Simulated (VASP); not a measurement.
# Sr (Fm-3m) in VASP: a series of runs

Sr is run at these levels: PBEsol; tasks: relaxation of cell and atoms, single point.

Program: VASP 6.6.1. These are calculated values, not measurements. Logs are shortened: lines on timing, memory, paths and dates and some standing lists are left out, and cuts for length are marked.

## (1) The cell of the first run

Symmetry: Fm-3m, No. 225, cubic system. Conventional cell: a = 6.085 Å, b = 6.085 Å, c = 6.085 Å, α = 90.00°, β = 90.00°, γ = 90.00°. Within 5.6 Å of Sr (site symmetry m-3m) lie 12 Sr at 4.30 Å.

## (2) Relaxation of cell and atoms, PBEsol

The input, INCAR:

```
PREC     = Accurate       # precision mode
ENCUT    = 500            # plane-wave cutoff, eV
EDIFF    = 1E-7           # SCF threshold, eV
ISMEAR   = 1              # smearing method
SIGMA    = 0.05           # smearing width, eV
LREAL    = False          # projectors in reciprocal space
LASPH    = True           # aspherical terms in the spheres
NELM     = 120            # most SCF steps
ALGO     = Normal         # electronic algorithm
ISIF     = 3              # what is computed and relaxed
LWAVE    = False          # write WAVECAR
LCHARG   = False          # write CHGCAR
GGA      = PS             # functional
IBRION   = 2              # ionic algorithm
NSW      = 80             # ionic steps
EDIFFG   = -0.01          # ionic threshold
GGA_COMPAT= False        
NELMIN   = 4
```

The input, KPOINTS:

```
Automatic mesh
0
Gamma
  12 12 12
```

The input, POSCAR:

```
Sr
1.0
    0.0000000000      3.0423500000      3.0423500000
    3.0423500000      0.0000000000      3.0423500000
    3.0423500000      3.0423500000      0.0000000000
Sr
1
Direct
    0.0000000000      0.0000000000      0.0000000000
```

Potentials or basis: VASP PAW PBE potentials, release 64 (Sr_sv).

The run is started by

```console
> cat potpaw_PBE.64/Sr_sv/POTCAR > POTCAR
> mpirun -np 1 vasp_std > vasp.out
```

OUTCAR:

```text
PREC = Accurate
   ENCUT = 500
   EDIFF = 1E-7
   ISMEAR = 1
   LREAL = False
   LASPH = True
   NELM = 120
   ISIF = 3
   GGA = PS
   IBRION = 2
   NSW = 80
   EDIFFG = -0.01
   NELMIN = 4

 ion  position               nearest neighbor table
   1  0.000  0.000  0.000-

  LATTYP: Found a face centered cubic cell.
 ALAT       =     6.0847000000

  Lattice vectors:

 A1 = (   0.0000000000,   3.0423500000,   3.0423500000)
 A2 = (   3.0423500000,   0.0000000000,   3.0423500000)
 A3 = (   3.0423500000,   3.0423500000,   0.0000000000)

Analysis of symmetry for initial positions (statically):
=====================================================================
 Subroutine PRICEL returns:
 Original cell was already a primitive cell.

 Routine SETGRP: Setting up the symmetry group for a
 face centered cubic supercell.

 Subroutine GETGRP returns: Found 48 space group operations
 (whereof 48 operations were pure point group operations)
 out of a pool of 48 trial point group operations.

The static configuration has the point symmetry O_h .

Analysis of symmetry for dynamics (positions and initial velocities):
=====================================================================
 Subroutine PRICEL returns:
 Original cell was already a primitive cell.

 Routine SETGRP: Setting up the symmetry group for a
 face centered cubic supercell.

 Subroutine GETGRP returns: Found 48 space group operations
 (whereof 48 operations were pure point group operations)
 out of a pool of 48 trial point group operations.

The dynamic configuration has the point symmetry O_h .

 Subroutine INISYM returns: Found 48 space group operations
 (whereof 48 operations are pure point group operations),
 and found     1 'primitive' translations

----------------------------------------------------------------------------------------

                                     Primitive cell

  volume of cell :      56.3193

  direct lattice vectors                    reciprocal lattice vectors
     0.000000000  3.042350000  3.042350000    -0.164346640  0.164346640  0.164346640
     3.042350000  0.000000000  3.042350000     0.164346640 -0.164346640  0.164346640
     3.042350000  3.042350000  0.000000000     0.164346640  0.164346640 -0.164346640

  length of vectors
     4.302532631  4.302532631  4.302532631     0.284656730  0.284656730  0.284656730

  position of ions in fractional coordinates (direct lattice)
     0.000000000  0.000000000  0.000000000

  ion indices of the primitive-cell ions
   primitive index   ion index
                 1           1

----------------------------------------------------------------------------------------

 KPOINTS: Automatic mesh

Automatic generation of k-mesh.
 Grid dimensions read from file:
 generate k-points for:   12   12   12

 Generating k-lattice:

  Cartesian coordinates                     Fractional coordinates (reciprocal lattice)
    -0.013695553  0.013695553  0.013695553     0.083333333  0.000000000  0.000000000
     0.013695553 -0.013695553  0.013695553     0.000000000  0.083333333  0.000000000
     0.013695553  0.013695553 -0.013695553     0.000000000  0.000000000  0.083333333

  Length of vectors
     0.023721394  0.023721394  0.023721394

  Shift w.r.t. Gamma in fractional coordinates (k-lattice)
     0.000000000  0.000000000  0.000000000

 Subroutine IBZKPT returns following result:
 ===========================================

 Found     72 irreducible k-points:

 Following reciprocal coordinates:
            Coordinates               Weight
  0.000000  0.000000  0.000000      1.000000
  0.083333  0.000000  0.000000      8.000000
  0.166667  0.000000  0.000000      8.000000
  0.250000  0.000000  0.000000      8.000000
  0.333333  0.000000  0.000000      8.000000
  0.416667  0.000000  0.000000      8.000000
[... 16 lines left out ...]
  0.500000  0.166667  0.000000     24.000000
 -0.416667  0.166667  0.000000     24.000000
 [... further k-points ...]
   k-points           NKPTS =     72   k-points in BZ     NKDIM =     72   number of bands    NBANDS=      9
   number of dos      NEDOS =    301   number of ions     NIONS =      1
   total plane-waves  NPLWV =  32768
   dimension x,y,z NGX =    32 NGY =   32 NGZ =   32
   dimension x,y,z NGXF=    64 NGYF=   64 NGZF=   64
   ions per type =               1
   NGX,Y,Z   is equivalent  to a cutoff of  12.36, 12.36, 12.36 a.u.
   NGXF,Y,Z  is equivalent  to a cutoff of  24.73, 24.73, 24.73 a.u.
 SYSTEM =  unknown system
   PREC   = accura    normal or accurate (medium, high low for compatibility)
   ISTART =      0    job   : 0-new  1-cont  2-samecut
   ICHARG =      2    charge: 1-file 2-atom 10-const
   ISPIN  =      1    spin polarized calculation?
   LNONCOLLINEAR =      F non collinear calculations
   LSORBIT =      F    spin-orbit coupling
   LASPH  =      T    aspherical Exc in radial PAW
   ENCUT  =  500.0 eV  36.75 Ry    6.06 a.u.   7.84  7.84  7.84*2*pi/ulx,y,z
   NELM   =    120;   NELMIN=  4; NELMDL= -5     # of ELM steps
   EDIFF  = 0.1E-06   stopping-criterion for ELM
   LREAL  =      F    real-space projection
   EDIFFG = -.1E-01   stopping-criterion for IOM
   NSW    =     80    number of steps for IOM
   IBRION =      2    ionic relax: 0-MD 1-quasi-New 2-CG
   NFREE  =      1    steps in history (QN), initial steepest desc. (CG)
   ISIF   =      3    stress and relaxation
   ISYM   =      2    0-nonsym 1-usesym 2-fastsym
   POTIM  = 0.5000    time-step for ionic-motion
   TEBEG  =    0.0;   TEEND  =   0.0 temperature during run
   PSTRESS=    0.0 pullay stress
   NELECT =      10.0000    total number of electrons
   NUPDOWN=      -1.0000    fix difference up-down
   EMIN   =  10.00;   EMAX   =-10.00  energy-range for DOS
   EFERMI =   0.00;   METHOD = LEGACY
   ISMEAR =     1;   SIGMA  =   0.05  broadening in eV -4-tet -1-fermi 0-gaus
   EFERMI_NEDOS =   21; number of points for ismear=-14 and -15
   IALGO  =     38    algorithm
   IMIX   =      4    mixing-type and parameters
     AMIX     =   0.40;   BMIX     =  1.00
     AMIX_MAG =   1.60;   BMIX_MAG =  1.00
  volume/ion in A,a.u.               =      56.32       380.06
  Fermi-wavevector in a.u.,A,eV,Ry     =   0.920144  1.738819 11.519569  0.846664
  Thomas-Fermi vector in A             =   2.045416
   LORBIT       =      0    0 simple, 1 ext, 2 COOP (PROOUT), +10 PAW based schemes
   GGA     = PS    functional components
   LHFCALC =     F    Hartree Fock is set to
   AEXX    =    0.0000 exact exchange contribution
   IVDW    =     0    specifies the selected vdW correction
   LEPSILON=     F    determine dielectric tensor
   LRPA    =     F    only Hartree local field effects (RPA)
 conjugate gradient relaxation of ions
 non-spin polarized calculation
 Methfessel and Paxton  Order N= 1 SIGMA  =   0.05
  energy-cutoff  :      500.00
  volume of cell :       56.32
 maximum number of plane-waves:      1459
   NGX = 15   NGY = 15   NGZ = 15

--------------------------------------- Ionic step        1  -------------------------------------------

 number of electron      10.0000000 magnetization

 Free energy of the ion-electron system (eV)
  ---------------------------------------------------
  ext. energy  EPLUGINS =         0.00000000
  ---------------------------------------------------
  free energy    TOTEN  =        -1.82540500 eV

  energy without entropy =       -1.82534713  energy(sigma->0) =       -1.82538571

------------------------ aborting loop because EDIFF is reached ----------------------------------------

  FORCE on cell =-STRESS in cart. coord.  units (eV):
  Direction    XX          YY          ZZ          XY          YZ          ZX
  --------------------------------------------------------------------------------------
  -------------------------------------------------------------------------------------
  Total       -0.3341774     -0.3341774     -0.3341774      0.0000000      0.0000000      0.0000000
  in kB       -9.5067063     -9.5067063     -9.5067063      0.0000000      0.0000000      0.0000000
  external PRESSURE =      -9.5067063 kB  Pullay stress =       0.0000000 kB
[... 90 lines left out ...]
  energy  without entropy=       -1.8399225163  energy(sigma->0) =       -1.83994772

--------------------------------------- Ionic step        4  -------------------------------------------

 number of electron      10.0000000 magnetization

 Free energy of the ion-electron system (eV)
  ---------------------------------------------------
  ext. energy  EPLUGINS =         0.00000000
  ---------------------------------------------------
  free energy    TOTEN  =        -1.83998514 eV

  energy without entropy =       -1.83991813  energy(sigma->0) =       -1.83996280

 E-fermi :   1.7172     XC(G=0):  -7.6215

 val. band max:        1.7017139647   @ k =  -0.3333   0.3333   0.1667
 cond. band min:       1.7352642279   @ k =  -0.3333   0.3333   0.1667
 fundamental gap:      0.0335502632
 Fermi energy:         1.7172375783

 k-point     1 :       0.0000    0.0000    0.0000
  band No.  band energies     occupation
      1     -34.7121      2.00000
      2     -16.6016      2.00000
      3     -16.6016      2.00000
      4     -16.6016      2.00000
      5      -2.0473      2.00000
      6       4.1017      0.00000
      7       4.1017      0.00000
      8       4.1017      0.00000
      9       5.6768      0.00000
[... 265 lines left out ...]
 k-point    24 :      -0.4167    0.1667    0.0000
  band No.  band energies     occupation
      1     -34.6914      2.00000
      2     -16.8252      2.00000
      3     -16.6796      2.00000
      4     -16.6440      2.00000
      5       0.9152      2.00000
      6       1.8467     -0.00154
      7       3.3205      0.00000
      8       4.2828      0.00000
      9       6.4724      0.00000

 [... further k-points ...]

------------------------ aborting loop because EDIFF is reached ----------------------------------------

  FORCE on cell =-STRESS in cart. coord.  units (eV):
  Direction    XX          YY          ZZ          XY          YZ          ZX
  --------------------------------------------------------------------------------------
  -------------------------------------------------------------------------------------
  Total        0.0002597      0.0002597      0.0002597      0.0000000      0.0000000     -0.0000000
  in kB        0.0080396      0.0080396      0.0080396      0.0000000      0.0000000     -0.0000000
  external PRESSURE =       0.0080396 kB  Pullay stress =       0.0000000 kB
[... 16 lines left out ...]
  FREE ENERGIE OF THE ION-ELECTRON SYSTEM (eV)
  ---------------------------------------------------
  free  energy   TOTEN  =        -1.8399851362 eV

  energy  without entropy=       -1.8399181270  energy(sigma->0) =       -1.83996280

 reached required accuracy - stopping structural energy minimisation
```

It took 72 s on 1 thread of Intel Xeon (Emerald Rapids), shared host; peak memory 0.21 GiB.

What came out:

* Free energy: -1.8400 eV
* Relaxed volume: 51.76 Å³/atom
* Relaxed cell: a = 4.183 Å, b = 4.183 Å, c = 4.183 Å, α = 60.00°, β = 60.00°, γ = 60.00°
* Space group after relaxing (to 0.1 Å): Fm-3m (No. 225)
* Energy gained by relaxing: 14.6 meV/atom
* Ionic steps: 4
* Pressure after relaxing: 0.0 GPa
* Band gap on the k mesh: zero (filled and empty bands touch)

The path:
```csv
step,energy change (eV),largest force (eV/Å),pressure (GPa),volume (Å³)
1,0.0000,0.0000,-0.95,56.32
2,-0.0119,0.0000,-0.45,53.64
3,-0.0146,0.0000,-0.04,51.94
4,-0.0146,0.0000,0.00,51.76
```

Final structure:
```xyz
1
Lattice="0.0000 2.9579 2.9579 2.9579 0.0000 2.9579 2.9579 2.9579 0.0000" Properties=species:S:1:pos:R:3 pbc="T T T"
Sr    2.9579    0.0000    2.9579
```

Levels at points of the mesh, in eV from the Fermi level:
```csv
k point,band 1,band 2,band 3,band 4,band 5,band 6,band 7,band 8,band 9
"(0.00, 0.00, 0.00)",-36.43,-18.32,-18.32,-18.32,-3.76,2.38,2.38,2.38,3.96
"(0.50, 0.00, 0.00)",-36.41,-18.57,-18.35,-18.35,-1.18,0.14,2.22,2.22,5.09
"(0.50, 0.50, 0.00)",-36.40,-18.55,-18.41,-18.41,-0.73,0.27,1.18,5.10,5.41
```

Caveat: the PAW data sets were made with another functional, which shifts forces and pressure a little.

## (3) Single point, PBEsol

This run uses another cell than the first one, of 52.50 Å³/atom.

The input, INCAR:

```
SYSTEM = Sr
PREC = Accurate ; ENCUT = 500
EDIFF = 1E-6 ; ISMEAR = 1
SIGMA = 0.05 ; LREAL = .False.
LASPH = .True. ; NELM = 120
ALGO = Normal ; ISIF = 2
LWAVE = .False. ; LCHARG = .False.
GGA = PS ; NBANDS = 11
GGA_COMPAT = .False.
```

The input, KPOINTS:

```
Automatic mesh
0
Gamma
  13 13 13
  0 0 0
```

The input, POSCAR:

```
Sr
1.0
    0.0000000000      2.9718764364      2.9718764364
    2.9718764364      0.0000000000      2.9718764364
    2.9718764364      2.9718764364      0.0000000000
Sr
1
Direct
    0.0000000000      0.0000000000      0.0000000000
```

Potentials or basis: VASP PAW PBE potentials, release 64 (Sr_sv).

The run is started by

```console
> cat potpaw_PBE.64/Sr_sv/POTCAR > POTCAR
> mpirun -np 1 vasp_std > vasp.out
```

It used 23 s of CPU time on 1 thread of Intel Xeon 8481C (shared host).

Results (log left out):

| Item | Value |
| --- | --- |
| Free energy | -1.8391 eV |
| Pressure | -0.2 GPa |

Levels at points of the mesh, in eV from the Fermi level:
| k point | band 2 | band 3 | band 4 | band 5 | band 6 | band 7 | band 8 | band 9 |
| --- | --- | --- | --- | --- | --- | --- | --- | --- |
| (0.00, 0.00, 0.00) | -18.37 | -18.37 | -18.37 | -3.76 | 2.35 | 2.35 | 2.35 | 3.90 |

Caveat: the PAW data sets were made with another functional, which shifts forces and pressure a little.

(Continued in part 2 of 2.)

The gap in the log of VASP goes by the Fermi energy; the results here count the filled bands.